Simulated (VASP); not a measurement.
# Pb8N in VASP: a series of runs

Runs on Pb8N. Level: PBE. Tasks: single point.

Program: VASP 6.6.1. These are calculated values, not measurements. Logs are shortened: lines on timing, memory, paths and dates and some standing lists are left out, and cuts for length are marked.

### 1 The cell of the first run

The cell holds a slab with vacuum, 9 atoms: a = 7.130 Å, b = 7.130 Å, c = 18.123 Å, α = 90.00°, β = 90.00°, γ = 120.00°.

### 2 Single point, PBE

Contents of INCAR:

```
PREC = Accurate ; ENCUT = 520
EDIFF = 1E-6 ; ISMEAR = 0
SIGMA = 0.1 ; LREAL = False
LASPH = True ; NELM = 120
ALGO = Normal ; ISIF = 2
LWAVE = False ; LCHARG = False
LDIPOL = True ; IDIPOL = 3
DIPOL = 0.5 0.5 0.309 ; GGA = PE
NBANDS = 68 ; GGA_COMPAT = False
NELMDL = -8
```

Contents of KPOINTS:

```
Automatic mesh
0
Gamma
  6 6 1
```

Contents of POSCAR:

```
Pb8N
1.0
    7.1295023335      0.0000000000      0.0000000000
   -3.5647511668      6.1743301372      0.0000000000
    0.0000000000      0.0000000000     18.1234889141
Pb N
8 1
Direct
    0.3333333333      0.1666666667      0.2207080557
    0.3333333333      0.6666666667      0.2207080557
    0.8333333333      0.1666666667      0.2207080557
    0.8333333333      0.6666666667      0.2207080557
    0.1666666667      0.3333333334      0.3654643400
    0.1666666667      0.8333333334      0.3654643400
    0.6666666667      0.3333333334      0.3654643400
    0.6666666667      0.8333333333      0.3654643400
    0.1666666667      0.5833333333      0.4333430152
```

Potentials or basis: VASP PAW PBE potentials, release 64 (Pb_d, N).

The run is started by

```sh
$ cat potpaw_PBE.64/Pb_d/POTCAR potpaw_PBE.64/N/POTCAR > POTCAR
$ mpirun -np 1 vasp_std > vasp.out
```

OUTCAR:

```text
PREC = Accurate
   ENCUT = 520
   EDIFF = 1E-6
   ISMEAR = 0
   LREAL = False
   LASPH = True
   NELM = 120
   ISIF = 2
   GGA = PE
   NELMDL = -8

 ion  position               nearest neighbor table
   1  0.333  0.167  0.221-   5 3.33   6 3.33   7 3.33   3 3.56   3 3.56   4 3.56   4 3.56   2 3.56
                             2 3.56
   2  0.333  0.667  0.221-   6 3.33   5 3.33   8 3.33   4 3.56   4 3.56   3 3.56   3 3.56   1 3.56
                             1 3.56
   3  0.833  0.167  0.221-   7 3.33   5 3.33   8 3.33   1 3.56   1 3.56   2 3.56   2 3.56   4 3.56
                             4 3.56
   4  0.833  0.667  0.221-   8 3.33   7 3.33   6 3.33   2 3.56   2 3.56   1 3.56   1 3.56   3 3.56
                             3 3.56
   5  0.167  0.333  0.365-   9 2.17   1 3.33   2 3.33   3 3.33   8 3.56   7 3.56   7 3.56   6 3.56
                             6 3.56   8 3.56
   6  0.167  0.833  0.365-   9 2.17   2 3.33   1 3.33   4 3.33   8 3.56   7 3.56   7 3.56   5 3.56
                             5 3.56   8 3.56
   7  0.667  0.333  0.365-   3 3.33   4 3.33   1 3.33   8 3.56   5 3.56   5 3.56   6 3.56   6 3.56
                             8 3.56
   8  0.667  0.833  0.365-   4 3.33   2 3.33   3 3.33   7 3.56   6 3.56   5 3.56   6 3.56   5 3.56
                             7 3.56
   9  0.167  0.583  0.433-   5 2.17   6 2.17

  LATTYP: Found a hexagonal cell.
 ALAT       =     7.1295023335
 C/A-ratio  =     2.5420412346

  Lattice vectors:

 A1 = (   7.1295023335,   0.0000000000,   0.0000000000)
 A2 = (  -3.5647511668,   6.1743301372,   0.0000000000)
 A3 = (   0.0000000000,   0.0000000000,  18.1234889141)

Analysis of symmetry for initial positions (statically):
=====================================================================
 Subroutine PRICEL returns:
 Original cell was already a primitive cell.

 Routine SETGRP: Setting up the symmetry group for a
 hexagonal supercell.

 Subroutine GETGRP returns: Found  2 space group operations
 (whereof  2 operations were pure point group operations)
 out of a pool of 24 trial point group operations.

The static configuration has the point symmetry C_1h.

Analysis of symmetry for dynamics (positions and initial velocities):
=====================================================================
 Subroutine PRICEL returns:
 Original cell was already a primitive cell.

 Routine SETGRP: Setting up the symmetry group for a
 hexagonal supercell.

 Subroutine GETGRP returns: Found  2 space group operations
 (whereof  2 operations were pure point group operations)
 out of a pool of 24 trial point group operations.

The dynamic configuration has the point symmetry C_1h.

 Subroutine INISYM returns: Found  2 space group operations
 (whereof  2 operations are pure point group operations),
 and found     1 'primitive' translations

----------------------------------------------------------------------------------------

                                     Primitive cell

  volume of cell :     797.7942

  direct lattice vectors                    reciprocal lattice vectors
     7.129502333  0.000000000  0.000000000     0.140262245  0.080980445  0.000000000
    -3.564751167  6.174330137  0.000000000     0.000000000  0.161960889  0.000000000
     0.000000000  0.000000000 18.123488914     0.000000000  0.000000000  0.055177014

  length of vectors
     7.129502333  7.129502334 18.123488914     0.161960889  0.161960889  0.055177014

  position of ions in fractional coordinates (direct lattice)
     0.333333333  0.166666667  0.220708056
     0.333333333  0.666666667  0.220708056
     0.833333333  0.166666667  0.220708056
     0.833333333  0.666666667  0.220708056
     0.166666667  0.333333333  0.365464340
     0.166666667  0.833333333  0.365464340
     0.666666667  0.333333333  0.365464340
     0.666666667  0.833333333  0.365464340
     0.166666667  0.583333333  0.433343015

  ion indices of the primitive-cell ions
   primitive index   ion index
                 1           1
                 2           2
                 3           3
                 4           4
                 5           5
                 6           6
                 7           7
                 8           8
                 9           9

----------------------------------------------------------------------------------------

 KPOINTS: Automatic mesh

Automatic generation of k-mesh.
 Grid dimensions read from file:
 generate k-points for:    6    6    1

 Generating k-lattice:

  Cartesian coordinates                     Fractional coordinates (reciprocal lattice)
     0.023377041  0.013496741  0.000000000     0.166666667  0.000000000  0.000000000
     0.000000000  0.026993482  0.000000000     0.000000000  0.166666667  0.000000000
     0.000000000  0.000000000  0.055177014     0.000000000  0.000000000  1.000000000

  Length of vectors
     0.026993482  0.026993482  0.055177014

  Shift w.r.t. Gamma in fractional coordinates (k-lattice)
     0.000000000  0.000000000  0.000000000

 Subroutine IBZKPT returns following result:
 ===========================================

 Found     13 irreducible k-points:

 Following reciprocal coordinates:
            Coordinates               Weight
  0.000000  0.000000  0.000000      1.000000
  0.166667  0.000000  0.000000      2.000000
  0.000000  0.166667  0.000000      4.000000
  0.333333 -0.000000  0.000000      2.000000
  0.000000  0.333333  0.000000      4.000000
  0.500000  0.000000  0.000000      1.000000
  0.000000  0.500000  0.000000      2.000000
  0.166667  0.166667  0.000000      4.000000
 -0.166667  0.333333  0.000000      2.000000
  0.333333  0.166667  0.000000      4.000000
 -0.166667  0.500000  0.000000      4.000000
  0.500000  0.333333  0.000000      4.000000
  0.333333  0.333333  0.000000      2.000000
   k-points           NKPTS =     13   k-points in BZ     NKDIM =     13   number of bands    NBANDS=     68
   number of dos      NEDOS =    301   number of ions     NIONS =      9
   total plane-waves  NPLWV = 408240
   dimension x,y,z NGX =    54 NGY =   54 NGZ =  140
   dimension x,y,z NGXF=   108 NGYF=  108 NGZF=  280
   ions per type =               8   1
   NGX,Y,Z   is equivalent  to a cutoff of  12.59, 12.59, 12.84 a.u.
   NGXF,Y,Z  is equivalent  to a cutoff of  25.18, 25.18, 25.68 a.u.
 SYSTEM =  unknown system
   PREC   = accura    normal or accurate (medium, high low for compatibility)
   ISTART =      0    job   : 0-new  1-cont  2-samecut
   ICHARG =      2    charge: 1-file 2-atom 10-const
   ISPIN  =      1    spin polarized calculation?
   LNONCOLLINEAR =      F non collinear calculations
   LSORBIT =      F    spin-orbit coupling
   LASPH  =      T    aspherical Exc in radial PAW
   ENCUT  =  520.0 eV  38.22 Ry    6.18 a.u.  13.26 13.26 33.70*2*pi/ulx,y,z
   NELM   =    120;   NELMIN=  2; NELMDL= -8     # of ELM steps
   EDIFF  = 0.1E-05   stopping-criterion for ELM
   LREAL  =      F    real-space projection
   EDIFFG = 0.1E-04   stopping-criterion for IOM
   NSW    =      0    number of steps for IOM
   IBRION =     -1    ionic relax: 0-MD 1-quasi-New 2-CG
   NFREE  =      0    steps in history (QN), initial steepest desc. (CG)
   ISIF   =      2    stress and relaxation
   ISYM   =      2    0-nonsym 1-usesym 2-fastsym
   POTIM  = 0.5000    time-step for ionic-motion
   TEBEG  =    0.0;   TEEND  =   0.0 temperature during run
   PSTRESS=    0.0 pullay stress
   NELECT =     117.0000    total number of electrons
   NUPDOWN=      -1.0000    fix difference up-down
   EMIN   =  10.00;   EMAX   =-10.00  energy-range for DOS
   EFERMI =   0.00;   METHOD = LEGACY
   ISMEAR =     0;   SIGMA  =   0.10  broadening in eV -4-tet -1-fermi 0-gaus
   EFERMI_NEDOS =   21; number of points for ismear=-14 and -15
   IALGO  =     38    algorithm
   IMIX   =      4    mixing-type and parameters
     AMIX     =   0.40;   BMIX     =  1.00
     AMIX_MAG =   1.60;   BMIX_MAG =  1.00
  volume/ion in A,a.u.               =      88.64       598.20
  Fermi-wavevector in a.u.,A,eV,Ry     =   0.863323  1.631443 10.140777  0.745326
  Thomas-Fermi vector in A             =   1.981255
   LORBIT       =      0    0 simple, 1 ext, 2 COOP (PROOUT), +10 PAW based schemes
   GGA     = PE    functional components
   LHFCALC =     F    Hartree Fock is set to
   AEXX    =    0.0000 exact exchange contribution
   IVDW    =     0    specifies the selected vdW correction
   LEPSILON=     F    determine dielectric tensor
   LRPA    =     F    only Hartree local field effects (RPA)
 non-spin polarized calculation
 Gauss-broadening in eV      SIGMA  =   0.10
  energy-cutoff  :      520.00
  volume of cell :      797.79
 maximum number of plane-waves:     21505
 NGX is ok and might be reduce to    54

 number of electron     117.0000035 magnetization

 dipolmoment           0.000000      0.000000      0.227021 electrons x Angstroem

 Free energy of the ion-electron system (eV)
  ---------------------------------------------------
  ext. energy  EPLUGINS =         0.00000000
  ---------------------------------------------------
  free energy    TOTEN  =       -32.61020337 eV

  energy without entropy =      -32.60059322  energy(sigma->0) =      -32.60539830

 E-fermi :  -0.6547     XC(G=0):  -3.9789

 val. band max:       -0.7265613779   @ k =   0.5000   0.0000   0.0000
 cond. band min:      -0.6273719835   @ k =   0.3333   0.3333   0.0000
 fundamental gap:      0.0991893943
 Fermi energy:        -0.6546994518

 k-point     1 :       0.0000    0.0000    0.0000
  band No.  band energies     occupation
      1     -17.9478      2.00000
      2     -17.8649      2.00000
      3     -17.8565      2.00000
      4     -17.8433      2.00000
      5     -17.8129      2.00000
      6     -17.8039      2.00000
[... 60 lines left out ...]
     67       2.1560      0.00000
     68       2.9109      0.00000
[... 850 lines left out ...]
     67       2.1915      0.00000
     68       2.2778      0.00000

------------------------ aborting loop because EDIFF is reached ----------------------------------------

 vacuum level on the upper side and lower side of the slab       (xc-potential included)         0.380        -0.500

  FORCE on cell =-STRESS in cart. coord.  units (eV):
  Direction    XX          YY          ZZ          XY          YZ          ZX
  --------------------------------------------------------------------------------------
  -------------------------------------------------------------------------------------
  Total       -0.9011241     -0.6266309      3.7274924     -0.2377181     -0.4226699     -0.7320861
  in kB       -1.8096906     -1.2584370      7.4857701     -0.4773996     -0.8488306     -1.4702184
  external PRESSURE =       1.4725475 kB  Pullay stress =       0.0000000 kB

 VOLUME and BASIS-vectors are now :
 -----------------------------------------------------------------------------
  energy-cutoff  :      520.00
  volume of cell :      797.79
      direct lattice vectors                 reciprocal lattice vectors
     7.129502333  0.000000000  0.000000000     0.140262245  0.080980445  0.000000000
    -3.564751167  6.174330137  0.000000000     0.000000000  0.161960889  0.000000000
     0.000000000  0.000000000 18.123488914     0.000000000  0.000000000  0.055177014

 POSITION                                       TOTAL-FORCE (eV/Angst)
 -----------------------------------------------------------------------------------
      1.78238      1.02906      4.00000         0.133289      0.076954     -0.363464
     -0.00000      4.11622      4.00000         0.208130      0.120164     -0.618781
      5.34713      1.02906      4.00000        -0.130248      0.083646     -0.244404
      3.56475      4.11622      4.00000         0.007315     -0.154621     -0.244404
     -0.00000      2.05811      6.62349        -0.002202     -0.217556      0.414857
     -1.78238      5.14528      6.62349        -0.189510      0.106871      0.414857
      3.56475      2.05811      6.62349         0.202769      0.117069      0.383943
      1.78238      5.14528      6.62349        -0.100408     -0.057971      0.251005
     -0.89119      3.60169      7.85369        -0.129136     -0.074556      0.006390
 -----------------------------------------------------------------------------------
    total drift:                               -0.000048     -0.000029     -0.000270

  FREE ENERGIE OF THE ION-ELECTRON SYSTEM (eV)
  ---------------------------------------------------
  free  energy   TOTEN  =       -32.6102033734 eV

  energy  without entropy=      -32.6005932228  energy(sigma->0) =      -32.60539830

 vacuum level on the upper side and lower side of the slab         3.987         3.068
```

Wall time 46 min (1 thread of AMD EPYC (Zen 3), shared host); peak memory 1.1 GiB.

What came out:

```
Free energy            : -32.6102 eV
Largest force          : 0.664 eV/Å
Band gap on the k mesh : zero (an odd number of electrons rules out a gap without spin polarisation)
```

Forces in eV/Å, atoms in the order of the input:
```
Pb   0.133  0.077 -0.363
Pb   0.208  0.120 -0.619
Pb  -0.130  0.084 -0.244
Pb   0.007 -0.155 -0.244
Pb  -0.002 -0.218  0.415
Pb  -0.190  0.107  0.415
Pb   0.203  0.117  0.384
Pb  -0.100 -0.058  0.251
N   -0.129 -0.075  0.006
```

Caveat: spin-orbit coupling is left out, which moves the levels of the heavy elements.

### 3 Single point, PBE

Contents of INCAR:

```
SYSTEM = Pb8N
PREC = Accurate ; ENCUT = 520
EDIFF = 1E-6 ; ISMEAR = 0
SIGMA = 0.1 ; LREAL = .FALSE.
LASPH = .TRUE. ; NELM = 120
ALGO = Normal ; ISIF = 2
LWAVE = .FALSE. ; LCHARG = .FALSE.
LDIPOL = .TRUE. ; IDIPOL = 3
DIPOL = 0.5 0.5 0.312 ; GGA = PE
NBANDS = 68 ; GGA_COMPAT = .FALSE.
NELMDL = -8
```

Contents of KPOINTS:

```
regular mesh
0
G
  6 6 1
  0 0 0
```

Contents of POSCAR:

```
Pb8N
1.0
    7.1295023335      0.0000000000      0.0000000000
   -3.5647511668      6.1743301372      0.0000000000
    0.0000000000      0.0000000000     18.1234889141
Pb N
8 1
Direct
    0.3333333333      0.1666666667      0.2207080557
    0.3333333334      0.6666666667      0.2207080557
    0.8333333334      0.1666666667      0.2207080557
    0.8333333333      0.6666666667      0.2207080557
    0.1666666667      0.3333333333      0.3654643400
    0.1666666667      0.8333333333      0.3654643400
    0.6666666666      0.3333333333      0.3654643400
    0.6666666666      0.8333333333      0.3654643400
    0.2500000000      0.5000000000      0.4612530150
```

Potentials or basis: VASP PAW PBE potentials, release 64 (Pb_d, N).

The run is started by

```sh
$ cat potpaw_PBE.64/Pb_d/POTCAR potpaw_PBE.64/N/POTCAR > POTCAR
$ mpirun -np 1 vasp_std > vasp.out
```

OUTCAR:

```text
SYSTEM = Pb8N
   PREC = Accurate
   ENCUT = 520
   EDIFF = 1E-6
   ISMEAR = 0
   LREAL = .FALSE.
   LASPH = .TRUE.
   NELM = 120
   ISIF = 2
   GGA = PE
   NELMDL = -8

 ion  position               nearest neighbor table
   1  0.333  0.167  0.221-   5 3.33   7 3.33   6 3.33   3 3.56   2 3.56   4 3.56   4 3.56   2 3.56
                             3 3.56
   2  0.333  0.667  0.221-   8 3.33   6 3.33   5 3.33   4 3.56   1 3.56   3 3.56   3 3.56   1 3.56
                             4 3.56
   3  0.833  0.167  0.221-   5 3.33   7 3.33   8 3.33   1 3.56   4 3.56   2 3.56   2 3.56   4 3.56
                             1 3.56
   4  0.833  0.667  0.221-   8 3.33   6 3.33   7 3.33   2 3.56   3 3.56   1 3.56   1 3.56   3 3.56
                             2 3.56
   5  0.167  0.333  0.365-   9 2.02   1 3.33   3 3.33   2 3.33   7 3.56   8 3.56   6 3.56   6 3.56
                             8 3.56   7 3.56
   6  0.167  0.833  0.365-   2 3.33   4 3.33   1 3.33   8 3.56   7 3.56   5 3.56   5 3.56   7 3.56
                             8 3.56
[... 209 lines left out ...]
      6     -17.9463      2.00000
[... 912 lines left out ...]
     67       2.0194      0.00000
     68       2.1041      0.00000

------------------------ aborting loop because EDIFF is reached ----------------------------------------

 vacuum level on the upper side and lower side of the slab       (xc-potential included)         0.622        -0.828

  FORCE on cell =-STRESS in cart. coord.  units (eV):
  Direction    XX          YY          ZZ          XY          YZ          ZX
  --------------------------------------------------------------------------------------
  -------------------------------------------------------------------------------------
  Total       -1.6721626     -1.1236766      2.6642495      0.0000000      0.5957341     -0.0000000
  in kB       -3.3581355     -2.2566336      5.3505030      0.0000000      1.1963883     -0.0000000
  external PRESSURE =      -0.0880887 kB  Pullay stress =       0.0000000 kB

 VOLUME and BASIS-vectors are now :
 -----------------------------------------------------------------------------
  energy-cutoff  :      520.00
  volume of cell :      797.79
      direct lattice vectors                 reciprocal lattice vectors
     7.129502333  0.000000000  0.000000000     0.140262245  0.080980445  0.000000000
    -3.564751167  6.174330137  0.000000000     0.000000000  0.161960889  0.000000000
     0.000000000  0.000000000 18.123488914     0.000000000  0.000000000  0.055177014

 POSITION                                       TOTAL-FORCE (eV/Angst)
 -----------------------------------------------------------------------------------
      1.78238      1.02906      4.00000         0.084839      0.181430     -0.198717
      0.00000      4.11622      4.00000        -0.000000      0.280567     -0.461931
      5.34713      1.02906      4.00000        -0.084839      0.181430     -0.198717
      3.56475      4.11622      4.00000         0.000000     -0.181352     -0.200675
      0.00000      2.05811      6.62349         0.000000     -0.767661     -0.411930
     -1.78238      5.14528      6.62349         0.298807     -0.292598      0.618232
      3.56475      2.05811      6.62349         0.000000     -0.150755      0.228037
      1.78238      5.14528      6.62349        -0.298807     -0.292598      0.618232
     -0.00000      3.08717      8.35951        -0.000000      1.041536      0.007468
 -----------------------------------------------------------------------------------
    total drift:                                0.000000      0.000017     -0.000322

  FREE ENERGIE OF THE ION-ELECTRON SYSTEM (eV)
  ---------------------------------------------------
  free  energy   TOTEN  =       -31.5655732628 eV

  energy  without entropy=      -31.5512376124  energy(sigma->0) =      -31.55840544

 vacuum level on the upper side and lower side of the slab         4.338         2.824
```

It took 38 min on 1 thread of Oxide Virtual Turin-like, shared host; peak memory 1.1 GiB.

Results:

```yaml
Free_energy: -31.5656 eV
Largest_force: 1.042 eV/Å
Band_gap_on_the_k_mesh: zero (an odd number of electrons rules out a gap without spin polarisation)
```

Forces on the atoms (eV/Å):
```
Pb   0.085  0.181 -0.199
Pb   0.000  0.281 -0.462
Pb  -0.085  0.181 -0.199
Pb   0.000 -0.181 -0.201
Pb   0.000 -0.768 -0.412
Pb   0.299 -0.293  0.618
Pb   0.000 -0.151  0.228
Pb  -0.299 -0.293  0.618
N    0.000  1.042  0.007
```

Caveat: spin-orbit coupling is left out, which moves the levels of the heavy elements.

The gap in the log of VASP goes by the Fermi energy; the results here count the filled bands.